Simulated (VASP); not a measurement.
# Ga3Bi2N3 (P4/mmm) in VASP: notebook, part 2 of 2

VASP 6.6.1. Earlier steps stand in the parts before.

## Step 3: Single point, PBE

This run uses another cell than the first one, of 34.29 Å³/atom.

The input, INCAR:

```
SYSTEM = Ga3Bi2N3
PREC = Accurate ; ENCUT = 600
EDIFF = 1E-6 ; ISMEAR = 0
SIGMA = 0.15 ; LREAL = .FALSE.
LASPH = .TRUE. ; NELM = 120
ALGO = Normal ; ISIF = 2
LWAVE = .FALSE. ; LCHARG = .TRUE.
GGA = PE ; LELF = .TRUE.
LVHAR = .TRUE. ; NBANDS = 52
GGA_COMPAT = .FALSE.
```

The input, KPOINTS:

```
Automatic mesh
0
G
  3 3 2
  0 0 0
```

The input, POSCAR:

```
Ga3Bi2N3
1.0
    5.2859603531      0.0000000000      0.0000000000
    0.0000000000      5.2859603531      0.0000000000
    0.0000000000      0.0000000000      9.8163741535
Ga Bi N
3 2 3
Direct
    0.5000000000      0.5000000000      0.8766552294
    0.5000000000      0.5000000000      0.1233447706
    0.5000000000      0.5000000000      0.5000000000
    0.5000000000      0.0000000000      0.5000000000
    0.0000000000      0.5000000000      0.5000000000
    0.5000000000      0.5000000000      0.2991697032
    0.5000000000      0.5000000000      0.7008302968
    0.0000000000      0.0000000000      0.5000000000
```

Potentials or basis: VASP PAW PBE potentials, release 64 (Ga_d, Bi_d, N).

Launch:

```console
> cat potpaw_PBE.64/Ga_d/POTCAR potpaw_PBE.64/Bi_d/POTCAR potpaw_PBE.64/N/POTCAR > POTCAR
> mpirun -np 1 vasp_std > vasp.out
```

OUTCAR:

```text
SYSTEM = Ga3Bi2N3
   PREC = Accurate
   ENCUT = 600
   EDIFF = 1E-6
   ISMEAR = 0
   LREAL = .FALSE.
   LASPH = .TRUE.
   NELM = 120
   ISIF = 2
   GGA = PE

 ion  position               nearest neighbor table
   1  0.500  0.500  0.877-   7 1.73   2 2.42
   2  0.500  0.500  0.123-   6 1.73   1 2.42
   3  0.500  0.500  0.500-   6 1.97   7 1.97   4 2.64   5 2.64   4 2.64   5 2.64
   4  0.500  0.000  0.500-   3 2.64   8 2.64   3 2.64   8 2.64   5 3.74   5 3.74   5 3.74   5 3.74

   5  0.000  0.500  0.500-   3 2.64   8 2.64   8 2.64   3 2.64   4 3.74   4 3.74   4 3.74   4 3.74

   6  0.500  0.500  0.299-   2 1.73   3 1.97
   7  0.500  0.500  0.701-   1 1.73   3 1.97
   8  0.000  0.000  0.500-   4 2.64   5 2.64   5 2.64   4 2.64

  LATTYP: Found a simple tetragonal cell.
 ALAT       =     5.2859603531
 C/A-ratio  =     1.8570654144

  Lattice vectors:

 A1 = (   5.2859603531,   0.0000000000,   0.0000000000)
 A2 = (   0.0000000000,   5.2859603531,   0.0000000000)
 A3 = (   0.0000000000,   0.0000000000,   9.8163741535)

Analysis of symmetry for initial positions (statically):
=====================================================================
 Subroutine PRICEL returns:
 Original cell was already a primitive cell.

 Routine SETGRP: Setting up the symmetry group for a
 simple tetragonal supercell.

 Subroutine GETGRP returns: Found 16 space group operations
 (whereof 16 operations were pure point group operations)
 out of a pool of 16 trial point group operations.

The static configuration has the point symmetry D_4h.

Analysis of symmetry for dynamics (positions and initial velocities):
=====================================================================
 Subroutine PRICEL returns:
 Original cell was already a primitive cell.

 Routine SETGRP: Setting up the symmetry group for a
 simple tetragonal supercell.

 Subroutine GETGRP returns: Found 16 space group operations
[... 120 lines left out ...]
   LORBIT       =      0    0 simple, 1 ext, 2 COOP (PROOUT), +10 PAW based schemes
   GGA     = PE    functional components
   LHFCALC =     F    Hartree Fock is set to
   AEXX    =    0.0000 exact exchange contribution
   IVDW    =     0    specifies the selected vdW correction
   LEPSILON=     F    determine dielectric tensor
   LRPA    =     F    only Hartree local field effects (RPA)
 non-spin polarized calculation
 Gauss-broadening in eV      SIGMA  =   0.15
  energy-cutoff  :      600.00
  volume of cell :      274.28
 maximum number of plane-waves:      9219
 NGX is ok and might be reduce to    42
   NGX = 21   NGY = 21   NGZ = 39

 number of electron      84.0000033 magnetization

 Free energy of the ion-electron system (eV)
  ---------------------------------------------------
  ext. energy  EPLUGINS =         0.00000000
  ---------------------------------------------------
  free energy    TOTEN  =       -31.92052487 eV

  energy without entropy =      -31.87390214  energy(sigma->0) =      -31.89721351

 E-fermi :   1.3183     XC(G=0):  -6.9425

 val. band max:        1.2998817482   @ k =   0.3333   0.3333   0.0000
 cond. band min:       1.3650318079   @ k =   0.3333   0.0000   0.5000
 fundamental gap:      0.0651500597
 Fermi energy:         1.3182599807

 k-point     1 :       0.0000    0.0000    0.0000
  band No.  band energies     occupation
      1     -21.9760      2.00000
      2     -21.9193      2.00000
      3     -21.8673      2.00000
      4     -21.8673      2.00000
      5     -21.8250      2.00000
      6     -21.8250      2.00000
[... 319 lines left out ...]
     51       5.2810      0.00000
     52       5.9734      0.00000

------------------------ aborting loop because EDIFF is reached ----------------------------------------

  FORCE on cell =-STRESS in cart. coord.  units (eV):
  Direction    XX          YY          ZZ          XY          YZ          ZX
  --------------------------------------------------------------------------------------
  -------------------------------------------------------------------------------------
  Total        0.2425426      0.2425426     -0.5246351      0.0000000      0.0000000     -0.0000000
  in kB        1.4167714      1.4167714     -3.0645662      0.0000000      0.0000000     -0.0000000
  external PRESSURE =      -0.0770078 kB  Pullay stress =       0.0000000 kB

 VOLUME and BASIS-vectors are now :
 -----------------------------------------------------------------------------
  energy-cutoff  :      600.00
  volume of cell :      274.28
      direct lattice vectors                 reciprocal lattice vectors
     5.285960353  0.000000000  0.000000000     0.189180382  0.000000000  0.000000000
     0.000000000  5.285960353  0.000000000     0.000000000  0.189180382  0.000000000
     0.000000000  0.000000000  9.816374153     0.000000000  0.000000000  0.101870608

 POSITION                                       TOTAL-FORCE (eV/Angst)
 -----------------------------------------------------------------------------------
      2.64298      2.64298      8.60558         0.000000      0.000000     -0.108557
      2.64298      2.64298      1.21080         0.000000      0.000000      0.108557
      2.64298      2.64298      4.90819         0.000000     -0.000000      0.000000
      2.64298      0.00000      4.90819         0.000000     -0.000000      0.000000
      0.00000      2.64298      4.90819         0.000000     -0.000000      0.000000
      2.64298      2.64298      2.93676        -0.000000     -0.000000     -0.099379
      2.64298      2.64298      6.87961         0.000000     -0.000000      0.099379
      0.00000      0.00000      4.90819         0.000000     -0.000000      0.000000
 -----------------------------------------------------------------------------------
    total drift:                                0.000000     -0.000000     -0.000000

  FREE ENERGIE OF THE ION-ELECTRON SYSTEM (eV)
  ---------------------------------------------------
  free  energy   TOTEN  =       -31.9205248741 eV

  energy  without entropy=      -31.8739021436  energy(sigma->0) =      -31.89721351
```

OSZICAR:

```text
N       E                     dE             d eps       ncg     rms          rms(c)
DAV:   1     0.972259739032E+03    0.97226E+03   -0.43348E+04   664   0.217E+03
DAV:   2     0.142093536417E+03   -0.83017E+03   -0.80199E+03   648   0.610E+02
DAV:   3    -0.252255096576E+02   -0.16732E+03   -0.16065E+03   816   0.220E+02
[... 11 lines left out ...]
DAV:  15    -0.319204234492E+02   -0.12565E-03   -0.10118E-03   688   0.171E-01    0.447E-02
DAV:  16    -0.319205133765E+02   -0.89927E-04   -0.34286E-04   880   0.712E-02    0.279E-02
DAV:  17    -0.319205277624E+02   -0.14386E-04   -0.29632E-05   712   0.300E-02    0.187E-02
DAV:  18    -0.319205258171E+02    0.19453E-05   -0.95466E-06   548   0.190E-02    0.789E-03
DAV:  19    -0.319205248741E+02    0.94299E-06   -0.44047E-06   692   0.143E-02
   1 F= -.31920525E+02 E0= -.31897214E+02  d E =-.466227E-01
```

stdout:

```text
POSCAR found type information on POSCAR GaBiN
 POSCAR found :  3 types and       8 ions
 scaLAPACK will be used
 LDA part: xc-table for (Slater+PW92), standard interpolation
 POSCAR, INCAR and KPOINTS ok, starting setup
 FFT: planning ... GRIDC
 FFT: planning ... GRID_SOFT
 FFT: planning ... GRID
 WAVECAR not read
 entering main loop
```

Run time: 4.4 min. Hardware: 1 thread of Intel Xeon 8259CL, shared host; peak memory 0.42 GiB.

Results:

* Free energy: -31.9205 eV
* Pressure: 0.0 GPa
* Largest force: 0.109 eV/Å
* Band gap on the k mesh: zero (bands 42 and 43 overlap by 0.74 eV)

Forces in eV/Å, atoms in the order of the input:
```
Ga   0.000  0.000 -0.109
Ga   0.000  0.000  0.109
Ga   0.000  0.000  0.000
Bi   0.000  0.000  0.000
Bi   0.000  0.000  0.000
N    0.000  0.000 -0.099
N    0.000  0.000  0.099
N    0.000  0.000  0.000
```

Stress tensor (GPa, compression positive):
```
 0.14  0.00  0.00
 0.00  0.14  0.00
 0.00  0.00 -0.31
```

Caveat: the k points lie up to 0.40 Å⁻¹ apart, too coarse for converged energies and pressures of a metal; spin-orbit coupling is left out, which moves the levels of the heavy elements.
